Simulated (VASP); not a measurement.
# BaSr3 (Fm-3m) in VASP: single point with LDA

Aim: the single point of BaSr3 with LDA.

Program: VASP 6.6.1. These are calculated values, not measurements. Logs are shortened: lines on timing, memory, paths and dates and some standing lists are left out, and cuts for length are marked.

### Step 1. The cell of the first run

Symmetry: Fm-3m, No. 225, cubic system. The conventional cell has a = 9.269 Å, b = 9.269 Å, c = 9.269 Å, α = 90.00°, β = 90.00°, γ = 90.00°. Within 5.3 Å of Ba (site symmetry m-3m) lie 14 Sr at 4.01 to 4.63 Å. Within 5.3 Å of Sr (site symmetry m-3m) lie 8 Sr at 4.01 Å and 6 Ba at 4.63 Å. Within 5.3 Å of Sr (site symmetry -43m) lie 4 Ba at 4.01 Å and 10 Sr at 4.01 to 4.63 Å.

### Step 2. Single point, LDA

File INCAR:

```
ALGO     = Normal         # electronic algorithm
EDIFF    = 1E-6           # SCF threshold, eV
ENCUT    = 500            # plane-wave cutoff, eV
GGA      = CA             # functional
GGA_COMPAT= False        
ISIF     = 2              # what is computed and relaxed
ISMEAR   = 1              # smearing method
LASPH    = True           # aspherical terms in the spheres
LCHARG   = False          # write CHGCAR
LREAL    = False          # projectors in reciprocal space
LWAVE    = False          # write WAVECAR
NBANDS   = 28             # bands
NELM     = 120            # most SCF steps
PREC     = Accurate       # precision mode
SIGMA    = 0.1            # smearing width, eV
```

File KPOINTS:

```
k-points
0
Gamma
  4 4 4
```

File POSCAR:

```
BaSr3
1.0
    0.0000000000      4.6347428347      4.6347428347
    4.6347428347      0.0000000000      4.6347428347
    4.6347428347      4.6347428347      0.0000000000
Ba Sr
1 3
Direct
    0.0000000000      0.0000000000      0.0000000000
    0.5000000000      0.5000000000      0.5000000000
    0.2500000000      0.2500000000      0.2500000000
    0.7500000000      0.7500000000      0.7500000000
```

Potentials or basis: VASP PAW LDA potentials, release 64 (Ba_sv, Sr_sv).

Run with:

```bash
> cat potpaw_LDA.64/Ba_sv/POTCAR potpaw_LDA.64/Sr_sv/POTCAR > POTCAR
> mpirun -np 1 vasp_std > vasp.out
```

OUTCAR:

```text
EDIFF = 1E-6
   ENCUT = 500
   GGA = CA
   ISIF = 2
   ISMEAR = 1
   LASPH = True
   LREAL = False
   NELM = 120
   PREC = Accurate

 ion  position               nearest neighbor table
   1  0.000  0.000  0.000-   3 4.01   4 4.01   4 4.01   4 4.01   4 4.01   3 4.01   3 4.01   3 4.01
                             2 4.63   2 4.63   2 4.63   2 4.63   2 4.63   2 4.63
   2  0.500  0.500  0.500-   3 4.01   4 4.01   3 4.01   3 4.01   3 4.01   4 4.01   4 4.01   4 4.01
                             1 4.63   1 4.63   1 4.63   1 4.63   1 4.63   1 4.63
   3  0.250  0.250  0.250-   1 4.01   2 4.01   1 4.01   1 4.01   1 4.01   2 4.01   2 4.01   2 4.01
                             4 4.63   4 4.63   4 4.63   4 4.63   4 4.63   4 4.63
   4  0.750  0.750  0.750-   1 4.01   2 4.01   2 4.01   2 4.01   2 4.01   1 4.01   1 4.01   1 4.01
                             3 4.63   3 4.63   3 4.63   3 4.63   3 4.63   3 4.63

  LATTYP: Found a face centered cubic cell.
 ALAT       =     9.2694856694

  Lattice vectors:

 A1 = (   0.0000000000,   4.6347428347,   4.6347428347)
 A2 = (   4.6347428347,   0.0000000000,   4.6347428347)
 A3 = (   4.6347428347,   4.6347428347,   0.0000000000)

Analysis of symmetry for initial positions (statically):
=====================================================================
 Subroutine PRICEL returns:
 Original cell was already a primitive cell.

 Routine SETGRP: Setting up the symmetry group for a
 face centered cubic supercell.

 Subroutine GETGRP returns: Found 48 space group operations
 (whereof 48 operations were pure point group operations)
 out of a pool of 48 trial point group operations.

The static configuration has the point symmetry O_h .

Analysis of symmetry for dynamics (positions and initial velocities):
=====================================================================
 Subroutine PRICEL returns:
 Original cell was already a primitive cell.

 Routine SETGRP: Setting up the symmetry group for a
 face centered cubic supercell.

 Subroutine GETGRP returns: Found 48 space group operations
 (whereof 48 operations were pure point group operations)
 out of a pool of 48 trial point group operations.

The dynamic configuration has the point symmetry O_h .

 Subroutine INISYM returns: Found 48 space group operations
 (whereof 48 operations are pure point group operations),
 and found     1 'primitive' translations

[... 80 lines left out ...]
   NELM   =    120;   NELMIN=  2; NELMDL= -5     # of ELM steps
   EDIFF  = 0.1E-05   stopping-criterion for ELM
   LREAL  =      F    real-space projection
   EDIFFG = 0.1E-04   stopping-criterion for IOM
   NSW    =      0    number of steps for IOM
   IBRION =     -1    ionic relax: 0-MD 1-quasi-New 2-CG
   NFREE  =      0    steps in history (QN), initial steepest desc. (CG)
   ISIF   =      2    stress and relaxation
   ISYM   =      2    0-nonsym 1-usesym 2-fastsym
   POTIM  = 0.5000    time-step for ionic-motion
   TEBEG  =    0.0;   TEEND  =   0.0 temperature during run
   PSTRESS=    0.0 pullay stress
   NELECT =      40.0000    total number of electrons
   NUPDOWN=      -1.0000    fix difference up-down
   EMIN   =  10.00;   EMAX   =-10.00  energy-range for DOS
   EFERMI =   0.00;   METHOD = LEGACY
   ISMEAR =     1;   SIGMA  =   0.10  broadening in eV -4-tet -1-fermi 0-gaus
   EFERMI_NEDOS =   21; number of points for ismear=-14 and -15
   IALGO  =     38    algorithm
   IMIX   =      4    mixing-type and parameters
     AMIX     =   0.40;   BMIX     =  1.00
     AMIX_MAG =   1.60;   BMIX_MAG =  1.00
  volume/ion in A,a.u.               =      49.78       335.93
  Fermi-wavevector in a.u.,A,eV,Ry     =   0.958795  1.811860 12.507676  0.919288
  Thomas-Fermi vector in A             =   2.087934
   LORBIT       =      0    0 simple, 1 ext, 2 COOP (PROOUT), +10 PAW based schemes
   GGA     = CA    functional components
   LHFCALC =     F    Hartree Fock is set to
   AEXX    =    0.0000 exact exchange contribution
   IVDW    =     0    specifies the selected vdW correction
   LEPSILON=     F    determine dielectric tensor
   LRPA    =     F    only Hartree local field effects (RPA)
 non-spin polarized calculation
 Methfessel and Paxton  Order N= 1 SIGMA  =   0.10
  energy-cutoff  :      500.00
  volume of cell :      199.12
 maximum number of plane-waves:      5092
   NGX = 23   NGY = 23   NGZ = 23

 number of electron      40.0000001 magnetization

 Free energy of the ion-electron system (eV)
  ---------------------------------------------------
  ext. energy  EPLUGINS =         0.00000000
  ---------------------------------------------------
  free energy    TOTEN  =        -7.94606556 eV

  energy without entropy =       -7.93838770  energy(sigma->0) =       -7.94350628

 E-fermi :   1.8637     XC(G=0):  -8.0131

 val. band max:        1.8466615878   @ k =   0.2500   0.2500   0.0000
 cond. band min:       1.8791703850   @ k =   0.5000   0.0000   0.0000
 fundamental gap:      0.0325087972
 Fermi energy:         1.8637058105

 k-point     1 :       0.0000    0.0000    0.0000
  band No.  band energies     occupation
      1     -34.3005      2.00000
      2     -34.2868      2.00000
      3     -34.2642      2.00000
      4     -26.6293      2.00000
      5     -16.4514      2.00000
      6     -16.4514      2.00000
[... 237 lines left out ...]
     27       3.3687     -0.00000
     28       3.4420     -0.00000

------------------------ aborting loop because EDIFF is reached ----------------------------------------

  FORCE on cell =-STRESS in cart. coord.  units (eV):
  Direction    XX          YY          ZZ          XY          YZ          ZX
  --------------------------------------------------------------------------------------
  -------------------------------------------------------------------------------------
  Total       -0.1863402     -0.1863402     -0.1863402      0.0000000      0.0000000     -0.0000000
  in kB       -1.4993750     -1.4993750     -1.4993750      0.0000000      0.0000000     -0.0000000
  external PRESSURE =      -1.4993750 kB  Pullay stress =       0.0000000 kB

 VOLUME and BASIS-vectors are now :
 -----------------------------------------------------------------------------
  energy-cutoff  :      500.00
  volume of cell :      199.12
      direct lattice vectors                 reciprocal lattice vectors
     0.000000000  4.634742835  4.634742835    -0.107880851  0.107880851  0.107880851
     4.634742835  0.000000000  4.634742835     0.107880851 -0.107880851  0.107880851
     4.634742835  4.634742835  0.000000000     0.107880851  0.107880851 -0.107880851

 POSITION                                       TOTAL-FORCE (eV/Angst)
 -----------------------------------------------------------------------------------
      0.00000      0.00000      0.00000         0.000000     -0.000000      0.000000
      4.63474      4.63474      4.63474         0.000000     -0.000000      0.000000
      2.31737      2.31737      2.31737         0.000000      0.000000      0.000000
      6.95211      6.95211      6.95211        -0.000000     -0.000000     -0.000000
 -----------------------------------------------------------------------------------
    total drift:                               -0.000000     -0.000000     -0.000000

  FREE ENERGIE OF THE ION-ELECTRON SYSTEM (eV)
  ---------------------------------------------------
  free  energy   TOTEN  =        -7.9460655617 eV

  energy  without entropy=       -7.9383877023  energy(sigma->0) =       -7.94350628
```

It took 29 s on 1 thread of Intel Xeon 8481C, shared host; peak memory 0.27 GiB.

What came out:

* Free energy: -7.9461 eV
* Pressure: -0.1 GPa
* Band gap on the k mesh: zero (bands 20 and 21 overlap by 0.23 eV)

Levels at points of the mesh, in eV from the Fermi level:
```csv
k point,band 16,band 17,band 18,band 19,band 20,band 21,band 22,band 23,band 24,band 25
"(0.00, 0.00, 0.00)",-13.74,-3.55,-0.43,-0.43,0.21,0.21,0.21,0.75,0.75,0.75
"(0.50, 0.00, 0.00)",-13.74,-1.93,-1.89,0.02,0.02,0.49,0.49,0.62,0.63,0.95
"(0.50, 0.50, 0.00)",-13.74,-1.61,-1.41,-1.23,-0.76,0.84,0.84,0.98,1.00,1.00
```

Caveat: spin-orbit coupling is left out, which moves the levels of the heavy elements.

The gap in the log of VASP goes by the Fermi energy; the results here count the filled bands.